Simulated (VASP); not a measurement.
# Cr (I4/mmm) in VASP: single point with PBE

Aim: the single point of Cr with PBE.

Everything below comes from runs of VASP 6.6.1. Logs are shortened: lines on timing, memory, paths and dates and some standing lists are left out, and cuts for length are marked.

## Step 1: The cell of the first run

The structure is tetragonal, space group I4/mmm (No. 139). Conventional cell: a = 2.753 Å, b = 2.753 Å, c = 2.967 Å, α = 90.00°, β = 90.00°, γ = 90.00°. Cr (site symmetry 4/mmm) has 14 Cr at 2.45 to 2.97 Å within 3.2 Å.

## Step 2: Single point, PBE

Contents of INCAR:

```
PREC = Accurate
ENCUT = 520
EDIFF = 1E-6
ISMEAR = 0
SIGMA = 0.1
LREAL = False
LASPH = True
NELM = 60
ALGO = Fast
ISIF = 2
LWAVE = False
LCHARG = True
GGA = PE
LELF = True
LVHAR = True
ISYM = 0
NBANDS = 19
```

Contents of KPOINTS:

```
Automatic mesh
0
Gamma
  9 9 23
```

Contents of POSCAR:

```
Cr
1.0
    3.8927055297      0.0000000000      0.0000000000
    0.0000000000      3.8927055297      0.0000000000
    0.0000000000      1.9463527648      1.4832592952
Cr
2
Direct
    0.5000000000      0.5000000000      0.0000000000
    0.0000000000      0.0000000000      0.0000000000
```

Potentials or basis: VASP PAW PBE potentials, release 64 (Cr_pv).

Command:

```
$ cat potpaw_PBE.64/Cr_pv/POTCAR > POTCAR
$ mpirun -np 1 vasp_std > vasp.out
```

OUTCAR:

```text
PREC = Accurate
   ENCUT = 520
   EDIFF = 1E-6
   ISMEAR = 0
   LREAL = False
   LASPH = True
   NELM = 60
   ISIF = 2
   GGA = PE
   ISYM = 0

 ion  position               nearest neighbor table
   1  0.500  0.500  0.000-   2 2.45   2 2.45   2 2.45   2 2.45   2 2.75   2 2.75   2 2.75   2 2.75

   2  0.000  0.000  0.000-   1 2.45   1 2.45   1 2.45   1 2.45   1 2.75   1 2.75   1 2.75   1 2.75

IMPORTANT INFORMATION: All symmetrisations will be switched off!
NOSYMM: (Re-)initialisation of all symmetry stuff for point group C_1.

----------------------------------------------------------------------------------------

                                     Primitive cell

  volume of cell :      22.4761

  direct lattice vectors                    reciprocal lattice vectors
     3.892705530  0.000000000  0.000000000     0.256890739  0.000000000  0.000000000
     0.000000000  3.892705530  0.000000000     0.000000000  0.256890739 -0.337095477
     0.000000000  1.946352765  1.483259295     0.000000000  0.000000000  0.674190954

  length of vectors
     3.892705530  3.892705530  2.447109973     0.256890739  0.423823327  0.674190954

  position of ions in fractional coordinates (direct lattice)
     0.500000000  0.500000000  0.000000000
     0.000000000  0.000000000  0.000000000

  ion indices of the primitive-cell ions
   primitive index   ion index
                 1           1
                 2           2

----------------------------------------------------------------------------------------

 KPOINTS: Automatic mesh

Automatic generation of k-mesh.
 Grid dimensions read from file:
 generate k-points for:    9    9   23

 Generating k-lattice:

  Cartesian coordinates                     Fractional coordinates (reciprocal lattice)
     0.028543415  0.000000000  0.000000000     0.111111111  0.000000000  0.000000000
     0.000000000  0.028543415 -0.037455053     0.000000000  0.111111111  0.000000000
     0.000000000  0.000000000  0.029312650     0.000000000  0.000000000  0.043478261

  Length of vectors
     0.028543415  0.047091481  0.029312650

  Shift w.r.t. Gamma in fractional coordinates (k-lattice)
     0.000000000  0.000000000  0.000000000

 -----------------------------------------------------------------------------
|                                                                             |
|           W    W    AA    RRRRR   N    N  II  N    N   GGGG   !!!           |
|           W    W   A  A   R    R  NN   N  II  NN   N  G    G  !!!           |
|           W    W  A    A  R    R  N N  N  II  N N  N  G       !!!           |
|           W WW W  AAAAAA  RRRRR   N  N N  II  N  N N  G  GGG   !            |
|           WW  WW  A    A  R   R   N   NN  II  N   NN  G    G                |
|           W    W  A    A  R    R  N    N  II  N    N   GGGG   !!!           |
|                                                                             |
|     Your reciprocal lattice and k-lattice belong to different lattice       |
|     classes:                                                                |
|                                                                             |
|        The reciprocal lattice is base centered orthorhombic,                |
|        whereas your k-lattice is simple monoclinic.                         |
|                                                                             |
|     Results are often still useful ...                                      |
|                                                                             |
 -----------------------------------------------------------------------------

 WARNING: IBZKPT: internal override: KBLOWUP is changed to .FALSE.
      ... skipping the blow-up phase ...

 Subroutine IBZKPT returns following result:
 ===========================================

 Found    932 irreducible k-points:

 Following reciprocal coordinates:
            Coordinates               Weight
  0.000000  0.000000  0.000000      1.000000
  0.111111  0.000000  0.000000      2.000000
  0.222222  0.000000  0.000000      2.000000
  0.333333  0.000000  0.000000      2.000000
  0.444444  0.000000  0.000000      2.000000
  0.000000  0.111111  0.000000      2.000000
[... 16 lines left out ...]
 -0.111111  0.222222  0.000000      2.000000
  0.000000  0.333333  0.000000      2.000000
 [... further k-points ...]
   k-points           NKPTS =    932   k-points in BZ     NKDIM =    932   number of bands    NBANDS=     19
   number of dos      NEDOS =    301   number of ions     NIONS =      2
   total plane-waves  NPLWV =  16200
   dimension x,y,z NGX =    30 NGY =   30 NGZ =   18
   dimension x,y,z NGXF=    60 NGYF=   60 NGZF=   36
   ions per type =               2
   NGX,Y,Z   is equivalent  to a cutoff of  12.81, 12.81, 12.23 a.u.
   NGXF,Y,Z  is equivalent  to a cutoff of  25.62, 25.62, 24.46 a.u.
 SYSTEM =  unknown system
   PREC   = accura    normal or accurate (medium, high low for compatibility)
   ISTART =      0    job   : 0-new  1-cont  2-samecut
   ICHARG =      2    charge: 1-file 2-atom 10-const
   ISPIN  =      1    spin polarized calculation?
   LNONCOLLINEAR =      F non collinear calculations
   LSORBIT =      F    spin-orbit coupling
   LASPH  =      T    aspherical Exc in radial PAW
   ENCUT  =  520.0 eV  38.22 Ry    6.18 a.u.   7.24  7.24  4.55*2*pi/ulx,y,z
   NELM   =     60;   NELMIN=  2; NELMDL= -5     # of ELM steps
   EDIFF  = 0.1E-05   stopping-criterion for ELM
   LREAL  =      F    real-space projection
   EDIFFG = 0.1E-04   stopping-criterion for IOM
   NSW    =      0    number of steps for IOM
   IBRION =     -1    ionic relax: 0-MD 1-quasi-New 2-CG
   NFREE  =      0    steps in history (QN), initial steepest desc. (CG)
   ISIF   =      2    stress and relaxation
   ISYM   =      0    0-nonsym 1-usesym 2-fastsym
   POTIM  = 0.5000    time-step for ionic-motion
   TEBEG  =    0.0;   TEEND  =   0.0 temperature during run
   PSTRESS=    0.0 pullay stress
   NELECT =      24.0000    total number of electrons
   NUPDOWN=      -1.0000    fix difference up-down
   EMIN   =  10.00;   EMAX   =-10.00  energy-range for DOS
   EFERMI =   0.00;   METHOD = LEGACY
   ISMEAR =     0;   SIGMA  =   0.10  broadening in eV -4-tet -1-fermi 0-gaus
   EFERMI_NEDOS =   21; number of points for ismear=-14 and -15
   IALGO  =     68    algorithm
   IMIX   =      4    mixing-type and parameters
     AMIX     =   0.40;   BMIX     =  1.00
     AMIX_MAG =   1.60;   BMIX_MAG =  1.00
  volume/ion in A,a.u.               =      11.24        75.84
  Fermi-wavevector in a.u.,A,eV,Ry     =   1.673292  3.162064 38.095056  2.799908
  Thomas-Fermi vector in A             =   2.758289
   LORBIT       =      0    0 simple, 1 ext, 2 COOP (PROOUT), +10 PAW based schemes
   GGA     = PE    functional components
   LHFCALC =     F    Hartree Fock is set to
   AEXX    =    0.0000 exact exchange contribution
   IVDW    =     0    specifies the selected vdW correction
   LEPSILON=     F    determine dielectric tensor
   LRPA    =     F    only Hartree local field effects (RPA)
 non-spin polarized calculation
 RMM-DIIS sequential band-by-band and
 Gauss-broadening in eV      SIGMA  =   0.10
  energy-cutoff  :      520.00
  volume of cell :       22.48
 maximum number of plane-waves:       629
 NGX is ok and might be reduce to    30
   NGX = 15   NGY = 15   NGZ =  9

 number of electron      24.0000004 magnetization

 Free energy of the ion-electron system (eV)
  ---------------------------------------------------
  ext. energy  EPLUGINS =         0.00000000
  ---------------------------------------------------
  free energy    TOTEN  =       -18.93070564 eV

  energy without entropy =      -18.92373652  energy(sigma->0) =      -18.92722108

 E-fermi :  11.3893     XC(G=0): -13.8331

 val. band max:       11.3881978005   @ k =  -0.1111   0.0000   0.2609
 cond. band min:      11.3922914997   @ k =   0.4444   0.4444   0.1304
 fundamental gap:      0.0040936991
 Fermi energy:        11.3893305649

 k-point     1 :       0.0000    0.0000    0.0000
  band No.  band energies     occupation
      1     -32.2879      2.00000
      2     -31.6722      2.00000
      3     -31.3550      2.00000
      4     -31.3246      2.00000
      5     -31.3043      2.00000
      6     -31.3023      2.00000
[... 11 lines left out ...]
     18      14.3727      0.00000
     19      18.4989      0.00000

 k-point     2 :       0.1111    0.0000    0.0000
  band No.  band energies     occupation
      1     -32.2598      2.00000
      2     -31.6620      2.00000
      3     -31.3534      2.00000
      4     -31.3356      2.00000
      5     -31.3353      2.00000
      6     -31.3038      2.00000
[... 11 lines left out ...]
     18      14.2089      0.00000
     19      18.4990      0.00000

 k-point     3 :       0.2222    0.0000    0.0000
  band No.  band energies     occupation
      1     -32.1783      2.00000
      2     -31.6323      2.00000
      3     -31.4252      2.00000
      4     -31.3660      2.00000
      5     -31.3488      2.00000
      6     -31.3084      2.00000
[... 11 lines left out ...]
     18      13.7592      0.00000
     19      18.5006      0.00000

 k-point     4 :       0.3333    0.0000    0.0000
  band No.  band energies     occupation
      1     -32.0519      2.00000
      2     -31.5867      2.00000
      3     -31.5606      2.00000
      4     -31.4129      2.00000
      5     -31.3417      2.00000
      6     -31.3153      2.00000
[... 11 lines left out ...]
     18      13.1231      0.00000
     19      18.5012      0.00000

 k-point     5 :       0.4444    0.0000    0.0000
  band No.  band energies     occupation
      1     -31.8945      2.00000
      2     -31.7239      2.00000
      3     -31.5304      2.00000
      4     -31.4700      2.00000
      5     -31.3331      2.00000
      6     -31.3239      2.00000
[... 11 lines left out ...]
     18      12.6525      0.00000
     19      18.5014      0.00000
[... 334 lines left out ...]
      2     -31.8396      2.00000
      3     -31.6394      2.00000
      4     -31.4491      2.00000
      5     -31.4171      2.00000
      6     -31.3315      2.00000
[... 11 lines left out ...]
     18      14.8719      0.00000
     19      18.5007      0.00000

 k-point    22 :      -0.2222    0.2222    0.0000
  band No.  band energies     occupation
      1     -32.1280      2.00000
      2     -31.7398      2.00000
      3     -31.7290      2.00000
      4     -31.4308      2.00000
      5     -31.4230      2.00000
      6     -31.3151      2.00000
[... 11 lines left out ...]
     18      16.0820      0.00000
     19      18.5011      0.00000

 k-point    23 :      -0.1111    0.2222    0.0000
  band No.  band energies     occupation
      1     -32.1404      2.00000
      2     -31.7993      2.00000
      3     -31.6633      2.00000
      4     -31.4387      2.00000
      5     -31.4006      2.00000
      6     -31.3210      2.00000
[... 11 lines left out ...]
     18      17.3008      0.00000
     19      18.5005      0.00000

 k-point    24 :       0.0000    0.3333    0.0000
  band No.  band energies     occupation
      1     -32.0045      2.00000
      2     -31.9846      2.00000
      3     -31.8957      2.00000
      4     -31.4907      2.00000
      5     -31.4406      2.00000
      6     -31.3546      2.00000
[... 11 lines left out ...]
     18      20.0220      0.00000
     19      20.4706      0.00000

 [... further k-points ...]
[... 5 lines left out ...]
  --------------------------------------------------------------------------------------
  -------------------------------------------------------------------------------------
  Total        2.2753830      2.2639684     -1.3356916      0.0000667      0.0069766      0.0000439
  in kB      162.1977789    161.3841033    -95.2130749      0.0047521      0.4973185      0.0031316
  external PRESSURE =      76.1229358 kB  Pullay stress =       0.0000000 kB

 VOLUME and BASIS-vectors are now :
 -----------------------------------------------------------------------------
  energy-cutoff  :      520.00
  volume of cell :       22.48
      direct lattice vectors                 reciprocal lattice vectors
     3.892705530  0.000000000  0.000000000     0.256890739  0.000000000  0.000000000
     0.000000000  3.892705530  0.000000000     0.000000000  0.256890739 -0.337095477
     0.000000000  1.946352765  1.483259295     0.000000000  0.000000000  0.674190954

 POSITION                                       TOTAL-FORCE (eV/Angst)
 -----------------------------------------------------------------------------------
      1.94635      1.94635      0.00000        -0.000001     -0.000001      0.000004
      0.00000      0.00000      0.00000         0.000001      0.000001     -0.000004
 -----------------------------------------------------------------------------------
    total drift:                               -0.000008      0.000000      0.000003

  FREE ENERGIE OF THE ION-ELECTRON SYSTEM (eV)
  ---------------------------------------------------
  free  energy   TOTEN  =       -18.9307056426 eV

  energy  without entropy=      -18.9237365240  energy(sigma->0) =      -18.92722108
```

Run time: 5.5 min. Hardware: 1 thread of Intel Xeon Platinum 8488C (Sapphire Rapids), shared host; peak memory 0.41 GiB.

Results:

```
Free energy            : -18.9307 eV
Pressure               : 7.6 GPa
Band gap on the k mesh : zero (bands 12 and 13 overlap by 2.38 eV)
```

Caveat: the stress differs along the axes, from -10 to 16 GPa; the run has no spin polarisation. Spin polarisation is off, so any magnetic state and its effect on volume and gap are missing.
